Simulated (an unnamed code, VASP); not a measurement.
**One calculation of ZrB, two programs**

```xyz
2
Lattice="0.0000 2.4225 2.4225 2.4225 0.0000 2.4225 2.4225 2.4225 0.0000" Properties=species:S:1:pos:R:3 pbc="T T T"
Zr    2.4225    2.4225    2.4225
B     0.0000    0.0000    0.0000
```

Alike in both runs: task single point; functional PBEsol; k mesh 12 × 12 × 12; occupations gaussian, width 0.05 eV; no spin polarisation.

```csv
,VASP,unnamed code
version,VASP 6.6.1,unnamed code
potentials or method,"VASP PAW PBE potentials, release 64 (Zr_sv, B)","scalar-relativistic, plane waves, PAW"
plane-wave cutoff (eV),500,420
valence electrons in the cell,15,15
```

The unnamed code gave:

```
gap on the k mesh at the Fermi level (eV) : none
pressure (GPa)                            : 1.9
```

What did VASP give for the same quantities?

gap on the k mesh at the Fermi level (eV): none; pressure (GPa): 2.2.

VASP's potentials were made for PBE, not for PBEsol. A gap of «none» marks a metal or a gap that the smearing closes.

How long it took:

|  | VASP | unnamed code |
| --- | --- | --- |
| wall time | not given | 0.29 s |
| run on | 1 core | 8 threads |
| processor | Intel Xeon 8259CL | Intel Xeon 6975P-C (Granite Rapids) |
| launch command | `mpirun -np 1 vasp_std > vasp.out` | `dft run input.yaml --threads 8 --pin off --max-ram 15360MiB --backend cpu --events-out ev --progress --plain --runs-dir out` |

Each time is that of a single run on a host shared with other jobs, which can slow it. A time includes anything else that the run computed. The unnamed code was a development build.
